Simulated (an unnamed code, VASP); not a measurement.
**One calculation of MnAs, two programs**

File INCAR:

```
PREC = Accurate ; ENCUT = 500
EDIFF = 1E-6 ; ISMEAR = -1
SIGMA = 0.1 ; LREAL = False
LASPH = True ; NELM = 200
ALGO = Normal ; ISIF = 2
LWAVE = False ; LCHARG = False
ISPIN = 2 ; MAGMOM = 4 4 0 0
LORBIT = 11 ; LMAXMIX = 4
LDAU = True ; LDAUTYPE = 2
LDAUL = 2 -1 ; LDAUU = 4.08 0
LDAUJ = 0 0 ; LDAUPRINT = 1
GGA = PE ; NBANDS = 30
GGA_COMPAT = False
```

KPOINTS

```
Automatic mesh
0
Gamma
  6 6 6
```

POSCAR

```
MnAs
1.0
    5.1641811100      2.5820905600      2.5820905600
    2.5820905600      5.1641811100      2.5820905600
    2.5820905600      2.5820905600      5.1641811100
Mn As
2 2
Direct
    0.0000000000      0.0000000000      0.0000000000
    0.5000000000      0.5000000000      0.5000000000
    0.2500000000      0.2500000000      0.2500000000
    0.7500000000      0.7500000000      0.7500000000
```

Input for the unnamed code:

```yaml
crystal:
  lattice:
    - [5.16418111, 2.58209056, 2.58209056]
    - [2.58209056, 5.16418111, 2.58209056]
    - [2.58209056, 2.58209056, 5.16418111]
  atoms:
    - { symbol: Mn, position: [0.0, 0.0, 0.0], spin: 4.0 }
    - { symbol: Mn, position: [0.5, 0.5, 0.5], spin: 4.0 }
    - { symbol: As, position: [0.25, 0.25, 0.25] }
    - { symbol: As, position: [0.75, 0.75, 0.75] }
kpoints:
  mp_grid: { grid: [6, 6, 6], shift: [0.0, 0.0, 0.0] }
  band_path:
    path:
      - [1.125, 1.125, 0.75]
      - [0.0, 0.0, 0.0]
      - [1.0, 1.0, 1.0]
      - [1.0, 1.25, 0.75]
      - [0.5, 1.0, 0.5]
    npoints: 13
magnetization:
  spin_polarized: true
scf:
  occupations: { method: fermi_dirac }
  lower_state_search: "off"
  max_iter: 200
hamiltonian:
  pseudopotentials: { kind: paw }
  xc: pbe
  hubbard:
    projectors: all-electron-ortho-atomic
    sites: [{ species: Mn, l: d, u_eff: 4.08 }]
basis:
  ecutwfc: 420
  fft_grid_basis: typed
output:
  forces: true
  stress: true
  eigenvalues: true
  bader: true
  populations: true
  elf: true
  write_potential: true
  volumetric_format: npy
  dos:
    e_range: [-12, 8]
    de: 0.05
    projected: { site_lists: { As: [As], Mn: [Mn] } }
checkpoint:
  read: saved_state
```

Alike in both runs: task single point; functional PBE; k mesh 6 × 6 × 6; collinear spin; Hubbard terms Mn d U = 4.08 eV.

|  | VASP | unnamed code |
| --- | --- | --- |
| version | VASP 6.6.1 | unnamed code |
| potentials or method | VASP PAW PBE potentials, release 64 (Mn_pv, As) | PAW plane waves |
| plane-wave cutoff (eV) | 500 | 420 |
| occupations | fermi-dirac, width 0.1 eV | fermi-dirac |
| valence electrons in the cell | 36 | 60 |

The unnamed code gave:

- pressure (GPa): 11.6
- traceless stress, the component that is largest in VASP (GPa): -0.16
- net moment per atom (μB): 2.02
- size of the moment on the site where the two differ most (μB): 4.12

**Question.** Estimate VASP's values.

**Answer.** Pressure (GPa): 10.7; traceless stress, the component that is largest in VASP (GPa): -0.17; net moment per atom (μB): 2.02; size of the moment on the site where the two differ most (μB): 4.22.

Site moments also hang on the region over which each program counts them. The programs project onto different local orbitals, so the same U acts differently, and such runs can settle in different states. VASP's potentials hold 36 valence electrons a cell and the unnamed code's 60, so a difference there can come from the potentials and not from the codes. The unnamed code's warnings: filled band counts differ across k points.
